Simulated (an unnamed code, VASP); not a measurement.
# La3Pb in VASP and in the unnamed code

Contents of INCAR:

```
SYSTEM = La3Pb
  ALGO = Normal
  EDIFF = 1E-6
  ENCUT = 520
  GGA = CA
  ISIF = 2
  ISMEAR = 1
  LASPH = .TRUE.
  LCHARG = .FALSE.
  LREAL = .FALSE.
  LWAVE = .FALSE.
  NBANDS = 32
  NELM = 100
  PREC = Accurate
  SIGMA = 0.1
```

The input KPOINTS:

```
k-points
0
G
  3 3 3
  0 0 0
```

File POSCAR:

```
La3Pb
1.0
    5.1089100000      0.0397200000     -0.0183800000
    0.0397200000      5.0481200000      0.1118100000
   -0.0183800000      0.1118100000      5.0654100000
La Pb
3 1
Direct
    0.4731579800      0.5307849075      0.9932180856
    0.5172000000      0.9992900000      0.4976500000
    0.0268500000      0.4918600000      0.5118100000
    0.9739500000      0.0021900000      0.0210400000
```

Input for the unnamed code:

```yaml
crystal:
  lattice:
    - [5.10891, 0.03972, -0.01838]
    - [0.03972, 5.04812, 0.11181]
    - [-0.01838, 0.11181, 5.06541]
  atoms:
    - { symbol: La, position: [0.47315797999720344, 0.5307849074875534, 0.9932180855777054] }
    - { symbol: La, position: [0.5172, 0.99929, 0.49765] }
    - { symbol: La, position: [0.02685, 0.49186, 0.51181] }
    - { symbol: Pb, position: [0.97395, 0.00219, 0.02104] }
basis:
  ecutwfc: 540.0
  xc_grid: 2
kpoints:
  mp_grid:
    grid: [3, 3, 3]
hamiltonian:
  xc: lda
scf:
  convergence:
    dr2_threshold: 1.0e-09
  occupations:
    method: cold
output:
  forces: true
  stress: true
```

Alike in both runs: task single point; functional LDA; k mesh 3 × 3 × 3; no spin polarisation.

```csv
,VASP,unnamed code
version,VASP 6.6.1,unnamed code
potentials or method,"VASP PAW LDA potentials, release 64 (La, Pb_d), cutoff 520 eV","plane waves, PAW"
occupations,"methfessel-paxton of order 1, width 0.1 eV",cold
valence electrons in the cell,47,47
```

The unnamed code gave:

| Quantity | Value |
| --- | --- |
| pressure (GPa) | -2.8 |
| traceless stress, the component that is largest in VASP (GPa) | -0.61 |
| rms of the force components (eV/Å) | 0.253 |

What did VASP give for the same quantities?

Pressure (GPa): -2.9; traceless stress, the component that is largest in VASP (GPa): -0.58; rms of the force components (eV/Å): 0.247.

LDA's correlation is that of Perdew and Zunger in VASP and of Perdew and Wang (1992) in the unnamed code. Atom by atom the forces differ by 0.009 eV/Å (rms over components). The unnamed code's warnings: stress scf threshold loose.

The k mesh is coarse, so the values compare programs but aren't converged. Spin-orbit coupling is off throughout.
